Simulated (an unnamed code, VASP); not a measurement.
TlCl: VASP beside the unnamed code

```
Tl Cl
1.0
     3.88445    0.00000    0.00000
     0.00000    3.88445    0.00000
     0.00000    0.00000    3.88445
Tl Cl
1 1
Direct
  0.00000 0.00000 0.00000
  0.50000 0.50000 0.50000
```

Change from the starting cell: volume scaled by 1.04.

Alike in both runs: task single point; functional PBE; k mesh 7 × 7 × 7; occupations fermi-dirac, width 0.05 eV; no spin polarisation.

```csv
,VASP,unnamed code
version,VASP 6.6.1,unnamed code
potentials or method,"VASP PAW PBE potentials, release 64 (Tl_d, Cl), cutoff 500 eV","all-electron LAPW, scalar-relativistic"
```

The unnamed code gave:

```
gap on the k mesh at the Fermi level (eV) : 2.59
least direct gap on the mesh (eV)         : 2.59
pressure (GPa)                            : 0.3
```

Task: What did VASP give for the same quantities?

Result: gap on the k mesh at the Fermi level (eV): 2.59; least direct gap on the mesh (eV): 2.59; pressure (GPa): 0.2.

The unnamed code ran all-electron here, and VASP with PAW potentials.

Neither program's run includes spin-orbit coupling.

Time and hardware:

|  | VASP | unnamed code |
| --- | --- | --- |
| wall time | not given | 2.2 s |
| run on | 1 core | 1 thread |
| processor | Intel Xeon 8259CL | AMD EPYC 9R45 (Zen 5) |
| launch command | `mpirun -np 1 vasp_std > vasp.out` | `dft run input.yaml --threads 1 --pin off --max-ram 3072MiB --backend cpu --events-out ev --progress --plain --runs-dir out` |

Each time is that of a single run on a shared host, so it is rough. A run may also have computed things that aren't shown. The unnamed code was a development build.
